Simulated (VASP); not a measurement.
# LiSi32 (a cell with a defect) in VASP: single point with LDA

Aim: the single point of LiSi32 (a cell with a defect) with LDA.

Program: VASP 6.6.1. These are calculated values, not measurements. Logs are shortened: lines on timing, memory, paths and dates and some standing lists are left out, and cuts for length are marked.

### Step 1. The cell of the first run

The cell holds a defect, 33 atoms: a = 9.356 Å, b = 9.356 Å, c = 9.356 Å, α = 109.47°, β = 109.47°, γ = 109.47°.

### Step 2. Single point, LDA

INCAR

```
ALGO = Normal
EDIFF = 1E-6
ENCUT = 520
ISIF = 2
ISMEAR = 0
LASPH = True
LCHARG = False
LREAL = Auto
LWAVE = False
NBANDS = 88
NELECT = 130.0
NELM = 100
PREC = Accurate
SIGMA = 0.02
```

KPOINTS

```
Automatic mesh
0
Gamma
  2 2 2
  0.5 0.5 0.5
```

POSCAR

```
LiSi32
1.0
   -5.4019422872     -5.4019422872      5.4019422872
    5.4019422872     -5.4019422872     -5.4019422872
    5.4019422872      5.4019422872      5.4019422872
Si Li
32 1
Direct
    0.2500002644      0.7500059765      0.7499998676
   -0.0000074047      0.7490554850     -0.0009449379
    0.4935761728      0.4936013490      0.7435864336
    0.2500159069      0.4999997883      0.0000202705
   -0.0000268422      0.5063881387      0.2499833260
    0.7490564106      0.7490602055      0.2499959141
    0.4999958082      0.7499982941      0.4999964562
   -0.0000257315     -0.0000014809      0.7563588766
    0.7499996824      0.2500035965      0.7499987569
    0.4999947901      0.2499958215     -0.0000038875
    0.2509361315      0.2509420553      0.2500000793
   -0.0000031470      0.2509374273      0.5009349149
    0.7500162506      0.4999999734      0.5000200588
    0.7490668698     -0.0000019437     -0.0009297582
    0.5063453763     -0.0000013884      0.2499847144
    0.2509448320      0.0000000000      0.5009484286
    0.2509986090      0.7506364904      0.5009985032
    0.0000091634      0.7490105012      0.7496470315
    0.5003685446      0.5003615100      0.4993444685
    0.2493322639      0.5003633612      0.7503705676
    0.0000081452      0.4996388070     -0.0010146351
    0.7414079579      0.7413973136     -0.0085927427
    0.4996457490      0.7490108714      0.2500089650
    0.0000128657      0.0000017586      0.5085507867
    0.7506348244      0.2509881498      0.5009963743
    0.5003629910      0.2493608647      0.7503630703
    0.2509967578      0.2509882424      0.0006366229
    0.0000124029      0.2585907856      0.2500116492
    0.7489712561      0.4996371410      0.2500081319
    0.7489750510      0.0000008330      0.7496428663
    0.4996433424      0.0000008330     -0.0010103773
    0.2585337691      0.0000018512      0.2500122045
   -0.0001103307     -0.0000330437      0.2499076125
```

Potentials or basis: VASP PAW LDA potentials, release 64 (Si, Li_sv).

Command:

```bash
$ cat potpaw_LDA.64/Si/POTCAR potpaw_LDA.64/Li_sv/POTCAR > POTCAR
$ mpirun -np 1 vasp_std > vasp.out
```

OUTCAR:

```text
EDIFF = 1E-6
   ENCUT = 520
   ISIF = 2
   ISMEAR = 0
   LASPH = True
   LREAL = Auto
   NELECT = 130.0
   NELM = 100
   PREC = Accurate

 ion  position               nearest neighbor table
   1  0.250  0.750  0.750-  18 2.33  31 2.33  20 2.33  17 2.33
   2  1.000  0.749  0.999-  18 2.33  21 2.33  32 2.37  22 2.37  33 2.71
   3  0.494  0.494  0.744-  22 2.32  20 2.33  19 2.33  26 2.33
   4  0.250  0.500  0.000-  21 2.33  23 2.33  20 2.33  27 2.33
   5  1.000  0.506  0.250-  28 2.32  29 2.33  21 2.33  17 2.33
   6  0.749  0.749  0.250-  23 2.33  29 2.33  24 2.37  22 2.37  33 2.71
   7  0.500  0.750  0.500-  23 2.33  30 2.33  19 2.33  17 2.33
   8  1.000  1.000  0.756-  24 2.32  30 2.33  18 2.33  27 2.33
   9  0.750  0.250  0.750-  25 2.33  30 2.33  21 2.33  26 2.33
  10  0.500  0.250  1.000-  27 2.33  31 2.33  29 2.33  26 2.33
  11  0.251  0.251  0.250-  19 2.33  27 2.33  32 2.37  28 2.37  33 2.71
  12  1.000  0.251  0.501-  20 2.33  25 2.33  24 2.37  28 2.37  33 2.71
  13  0.750  0.500  0.500-  29 2.33  19 2.33  25 2.33  18 2.33
  14  0.749  1.000  0.999-  31 2.33  30 2.33  28 2.37  22 2.37  33 2.71
  15  0.506  1.000  0.250-  32 2.32  31 2.33  23 2.33  25 2.33
  16  0.251  0.000  0.501-  26 2.33  17 2.33  32 2.37  24 2.37  33 2.71
  17  0.251  0.751  0.501-   5 2.33  16 2.33   7 2.33   1 2.33
  18  0.000  0.749  0.750-   8 2.33   2 2.33   1 2.33  13 2.33
  19  0.500  0.500  0.499-   3 2.33  11 2.33  13 2.33   7 2.33
  20  0.249  0.500  0.750-   3 2.33  12 2.33   4 2.33   1 2.33
  21  0.000  0.500  0.999-   5 2.33   2 2.33   4 2.33   9 2.33
  22  0.741  0.741  0.991-   3 2.32   2 2.37   6 2.37  14 2.37  33 2.42
  23  0.500  0.749  0.250-  15 2.33   6 2.33   7 2.33   4 2.33
  24  0.000  0.000  0.509-   8 2.32  16 2.37  12 2.37   6 2.37  33 2.42
  25  0.751  0.251  0.501-  15 2.33  12 2.33   9 2.33  13 2.33
  26  0.500  0.249  0.750-   3 2.33  16 2.33   9 2.33  10 2.33
  27  0.251  0.251  0.001-   8 2.33  11 2.33  10 2.33   4 2.33
  28  0.000  0.259  0.250-   5 2.32  11 2.37  12 2.37  14 2.37  33 2.42
  29  0.749  0.500  0.250-   5 2.33   6 2.33  13 2.33  10 2.33
  30  0.749  0.000  0.750-   8 2.33  14 2.33   9 2.33   7 2.33
  31  0.500  0.000  0.999-  15 2.33  14 2.33  10 2.33   1 2.33
  32  0.259  0.000  0.250-  15 2.32  16 2.37  11 2.37   2 2.37  33 2.42
  33  1.000  1.000  0.250-  22 2.42  28 2.42  24 2.42  32 2.42  14 2.71   6 2.71   2 2.71  12 2.71
                            11 2.71  16 2.71

  LATTYP: Found a body centered cubic cell.
 ALAT       =    10.8038845744

  Lattice vectors:

 A1 = (  -5.4019422872,  -5.4019422872,   5.4019422872)
 A2 = (   5.4019422872,  -5.4019422872,  -5.4019422872)
 A3 = (   5.4019422872,   5.4019422872,   5.4019422872)

Analysis of symmetry for initial positions (statically):
=====================================================================
 Subroutine PRICEL returns:
 Original cell was already a primitive cell.

 Routine SETGRP: Setting up the symmetry group for a
 body centered cubic supercell.

 Subroutine GETGRP returns: Found  1 space group operations
 (whereof  1 operations were pure point group operations)
 out of a pool of 48 trial point group operations.

The static configuration has the point symmetry C_1 .

Analysis of symmetry for dynamics (positions and initial velocities):
=====================================================================
 Subroutine PRICEL returns:
 Original cell was already a primitive cell.

 Routine SETGRP: Setting up the symmetry group for a
 body centered cubic supercell.

 Subroutine GETGRP returns: Found  1 space group operations
 (whereof  1 operations were pure point group operations)
 out of a pool of 48 trial point group operations.

The dynamic configuration has the point symmetry C_1 .

 Subroutine INISYM returns: Found  1 space group operations
 (whereof  1 operations are pure point group operations),
 and found     1 'primitive' translations

----------------------------------------------------------------------------------------

                                     Primitive cell

  volume of cell :     630.5359

  direct lattice vectors                    reciprocal lattice vectors
    -5.401942287 -5.401942287  5.401942287     0.000000000 -0.092559301  0.092559301
     5.401942287 -5.401942287 -5.401942287     0.092559301 -0.092559301  0.000000000
     5.401942287  5.401942287  5.401942287     0.092559301  0.000000000  0.092559301

  length of vectors
     9.356438501  9.356438501  9.356438501     0.130898618  0.130898618  0.130898618

  position of ions in fractional coordinates (direct lattice)
     0.250000264  0.750005976  0.749999868
     0.999992595  0.749055485  0.999055062
     0.493576173  0.493601349  0.743586434
     0.250015907  0.499999788  0.000020271
     0.999973158  0.506388139  0.249983326
     0.749056411  0.749060206  0.249995914
[... 25 lines left out ...]
     0.258533769  0.000001851  0.250012205
     0.999889669  0.999966956  0.249907613

  ion indices of the primitive-cell ions
   primitive index   ion index
                 1           1
                 2           2
                 3           3
                 4           4
                 5           5
                 6           6
[... 25 lines left out ...]
                32          32
                33          33

----------------------------------------------------------------------------------------

 KPOINTS: Automatic mesh

Automatic generation of k-mesh.
 Grid dimensions read from file:
 generate k-points for:    2    2    2

 Generating k-lattice:

  Cartesian coordinates                     Fractional coordinates (reciprocal lattice)
     0.000000000 -0.046279650  0.046279650     0.500000000  0.000000000  0.000000000
     0.046279650 -0.046279650  0.000000000     0.000000000  0.500000000  0.000000000
     0.046279650  0.000000000  0.046279650     0.000000000  0.000000000  0.500000000

  Length of vectors
     0.065449309  0.065449309  0.065449309

  Shift w.r.t. Gamma in fractional coordinates (k-lattice)
     0.500000000  0.500000000  0.500000000

 Subroutine IBZKPT returns following result:
 ===========================================

 Found      4 irreducible k-points:

 Following reciprocal coordinates:
            Coordinates               Weight
  0.250000  0.250000  0.250000      2.000000
 -0.250000  0.250000  0.250000      2.000000
  0.250000 -0.250000  0.250000      2.000000
  0.250000  0.250000 -0.250000      2.000000
   k-points           NKPTS =      4   k-points in BZ     NKDIM =      4   number of bands    NBANDS=     88
   number of dos      NEDOS =    301   number of ions     NIONS =     33
   total plane-waves  NPLWV = 343000
   dimension x,y,z NGX =    70 NGY =   70 NGZ =   70
   dimension x,y,z NGXF=   140 NGYF=  140 NGZF=  140
   ions per type =              32   1
   NGX,Y,Z   is equivalent  to a cutoff of  12.44, 12.44, 12.44 a.u.
   NGXF,Y,Z  is equivalent  to a cutoff of  24.88, 24.88, 24.88 a.u.
 SYSTEM =  unknown system
   PREC   = accura    normal or accurate (medium, high low for compatibility)
   ISTART =      0    job   : 0-new  1-cont  2-samecut
   ICHARG =      2    charge: 1-file 2-atom 10-const
   ISPIN  =      1    spin polarized calculation?
   LNONCOLLINEAR =      F non collinear calculations
   LSORBIT =      F    spin-orbit coupling
   LASPH  =      T    aspherical Exc in radial PAW
   ENCUT  =  520.0 eV  38.22 Ry    6.18 a.u.  17.40 17.40 17.40*2*pi/ulx,y,z
   NELM   =    100;   NELMIN=  2; NELMDL= -5     # of ELM steps
   EDIFF  = 0.1E-05   stopping-criterion for ELM
   LREAL  =      T    real-space projection
   EDIFFG = 0.1E-04   stopping-criterion for IOM
   NSW    =      0    number of steps for IOM
   IBRION =     -1    ionic relax: 0-MD 1-quasi-New 2-CG
   NFREE  =      0    steps in history (QN), initial steepest desc. (CG)
   ISIF   =      2    stress and relaxation
   ISYM   =      2    0-nonsym 1-usesym 2-fastsym
   POTIM  = 0.5000    time-step for ionic-motion
   TEBEG  =    0.0;   TEEND  =   0.0 temperature during run
   PSTRESS=    0.0 pullay stress
   NELECT =     130.0000    total number of electrons
   NUPDOWN=      -1.0000    fix difference up-down
   EMIN   =  10.00;   EMAX   =-10.00  energy-range for DOS
   EFERMI =   0.00;   METHOD = LEGACY
   ISMEAR =     0;   SIGMA  =   0.02  broadening in eV -4-tet -1-fermi 0-gaus
   EFERMI_NEDOS =   21; number of points for ismear=-14 and -15
   IALGO  =     38    algorithm
   IMIX   =      4    mixing-type and parameters
     AMIX     =   0.40;   BMIX     =  1.00
     AMIX_MAG =   1.60;   BMIX_MAG =  1.00
  volume/ion in A,a.u.               =      19.11       128.94
  Fermi-wavevector in a.u.,A,eV,Ry     =   0.967133  1.827616 12.726147  0.935345
  Thomas-Fermi vector in A             =   2.096993
   LORBIT       =      0    0 simple, 1 ext, 2 COOP (PROOUT), +10 PAW based schemes
   GGA     = CA    functional components
   LHFCALC =     F    Hartree Fock is set to
   AEXX    =    0.0000 exact exchange contribution
   IVDW    =     0    specifies the selected vdW correction
   LEPSILON=     F    determine dielectric tensor
   LRPA    =     F    only Hartree local field effects (RPA)
 non-spin polarized calculation
 Gauss-broadening in eV      SIGMA  =   0.02
  energy-cutoff  :      520.00
  volume of cell :      630.54
 maximum number of plane-waves:     17028
 NGX is ok and might be reduce to    70

 number of electron     129.9999987 magnetization

 Free energy of the ion-electron system (eV)
  ---------------------------------------------------
  ext. energy  EPLUGINS =         0.00000000
  ---------------------------------------------------
  free energy    TOTEN  =      -199.29846059 eV

  energy without entropy =     -199.29846059  energy(sigma->0) =     -199.29846059

 E-fermi :   5.3994     XC(G=0):  -9.6936

 val. band max:        5.2915289598   @ k =   0.2500   0.2500   0.2500
 cond. band min:       6.5234461231   @ k =   0.2500  -0.2500   0.2500
 fundamental gap:      1.2319171632
 Fermi energy:         5.3993517326

 k-point     1 :       0.2500    0.2500    0.2500
  band No.  band energies     occupation
      1     -39.4546      2.00000
      2      -5.2663      2.00000
      3      -5.2184      2.00000
      4      -5.2183      2.00000
      5      -5.2183      2.00000
      6      -3.3712      2.00000
[... 69 lines left out ...]
     76       7.4842      0.00000
     77       7.5112      0.00000

 k-point     2 :      -0.2500    0.2500    0.2500
  band No.  band energies     occupation
      1     -39.4546      2.00000
      2      -5.7615      2.00000
      3      -4.7124      2.00000
      4      -4.7124      2.00000
      5      -4.7122      2.00000
      6      -4.6497      2.00000
[... 69 lines left out ...]
     76       8.3349      0.00000
     77       8.3789      0.00000

 k-point     3 :       0.2500   -0.2500    0.2500
  band No.  band energies     occupation
      1     -39.4546      2.00000
      2      -5.7615      2.00000
      3      -4.7124      2.00000
      4      -4.7123      2.00000
      5      -4.7123      2.00000
      6      -4.6497      2.00000
[... 69 lines left out ...]
     76       8.3349      0.00000
     77       8.3789      0.00000

 k-point     4 :       0.2500    0.2500   -0.2500
  band No.  band energies     occupation
      1     -39.4546      2.00000
      2      -5.7615      2.00000
      3      -4.7124      2.00000
      4      -4.7124      2.00000
      5      -4.7122      2.00000
      6      -4.6497      2.00000
[... 69 lines left out ...]
     76       8.3349      0.00000
     77       8.3789      0.00000
 [bands above 77 left out]

------------------------ aborting loop because EDIFF is reached ----------------------------------------

  FORCE on cell =-STRESS in cart. coord.  units (eV):
  Direction    XX          YY          ZZ          XY          YZ          ZX
  --------------------------------------------------------------------------------------
  -------------------------------------------------------------------------------------
  Total       -6.5386829     -6.5388358     -6.5388138     -0.0050288     -0.0054087     -0.0048799
  in kB      -16.6146444    -16.6150328    -16.6149769     -0.0127781     -0.0137434     -0.0123998
  external PRESSURE =     -16.6148847 kB  Pullay stress =       0.0000000 kB

 VOLUME and BASIS-vectors are now :
 -----------------------------------------------------------------------------
  energy-cutoff  :      520.00
  volume of cell :      630.54
      direct lattice vectors                 reciprocal lattice vectors
    -5.401942287 -5.401942287  5.401942287     0.000000000 -0.092559301  0.092559301
     5.401942287 -5.401942287 -5.401942287     0.092559301 -0.092559301  0.000000000
     5.401942287  5.401942287  5.401942287     0.092559301  0.000000000  0.092559301

 POSITION                                       TOTAL-FORCE (eV/Angst)
 -----------------------------------------------------------------------------------
      6.75246     -1.35052      1.35045        -0.000096     -0.000026     -0.000015
      4.04129     -4.05142      6.75239        -0.000490     -0.000011     -0.000252
      4.01695     -1.31587      4.01667         0.001158     -0.000503      0.001897
      1.35051     -4.05143     -1.35029        -0.000016      0.000040     -0.000692
     -1.31592     -6.78688      4.01671        -0.000425      0.001098      0.001944
      1.35048     -6.74228      1.35044        -0.000335      0.000752     -0.000459
[... 25 lines left out ...]
     -0.04602     -0.04604      2.74713        -0.003030     -0.002788      0.001308
      1.35040     -9.45312      1.34957         0.000487     -0.000116      0.002215
 -----------------------------------------------------------------------------------
    total drift:                                0.000730      0.000765      0.003246

  FREE ENERGIE OF THE ION-ELECTRON SYSTEM (eV)
  ---------------------------------------------------
  free  energy   TOTEN  =      -199.2984605884 eV

  energy  without entropy=     -199.2984605884  energy(sigma->0) =     -199.29846059
```

Wall time 3.7 min (1 thread of AMD EPYC 9R45 (Zen 5), shared host); peak memory 0.53 GiB.

What came out:

```yaml
Free_energy: -199.2985 eV
Largest_force: 0.004 eV/Å
```

Forces on the atoms (eV/Å):
```
Si   0.000  0.000  0.000
Si   0.000  0.000  0.000
Si   0.001 -0.001  0.002
Si   0.000  0.000 -0.001
Si   0.000  0.001  0.002
Si   0.000  0.001  0.000
Si   0.000  0.000  0.000
Si  -0.001 -0.001  0.000
Si   0.000  0.000  0.000
Si   0.000  0.000  0.000
Si   0.000 -0.001  0.000
Si   0.001  0.000 -0.001
Si   0.000  0.000 -0.001
Si   0.000  0.000 -0.001
Si   0.001  0.001  0.000
Si   0.000  0.000  0.000
Si   0.000  0.001 -0.001
Si   0.001 -0.001 -0.001
Si   0.000  0.001  0.000
Si  -0.001  0.000  0.000
Si   0.001  0.000  0.000
Si  -0.002  0.001 -0.002
Si   0.000 -0.001  0.000
Si   0.003  0.003  0.002
Si  -0.001  0.000  0.000
Si   0.001  0.000 -0.001
Si  -0.001  0.001 -0.001
Si   0.001 -0.002 -0.003
Si   0.000 -0.001  0.000
Si  -0.001 -0.001  0.002
Si   0.000  0.000  0.001
Si  -0.003 -0.003  0.001
Li   0.000  0.000  0.002
```

Levels at points of the mesh, in eV from the Fermi level:
```tsv
k point	band 61	band 62	band 63	band 64	band 65	band 66	band 67	band 68	band 69	band 70
(0.25, 0.25, 0.25)	-0.14	-0.14	-0.11	-0.11	-0.11	1.90	1.90	1.90	2.00	2.00
```

Caveat: the cell carries a net charge on a neutralising background, which shifts energy and pressure; the cell is charged against a uniform background, so pressure and absolute levels hang on convention; the cutoff is under 1.25 times the usual one of these potentials, so pressure, stress and relaxed cells hold a basis-set (Pulay) error.
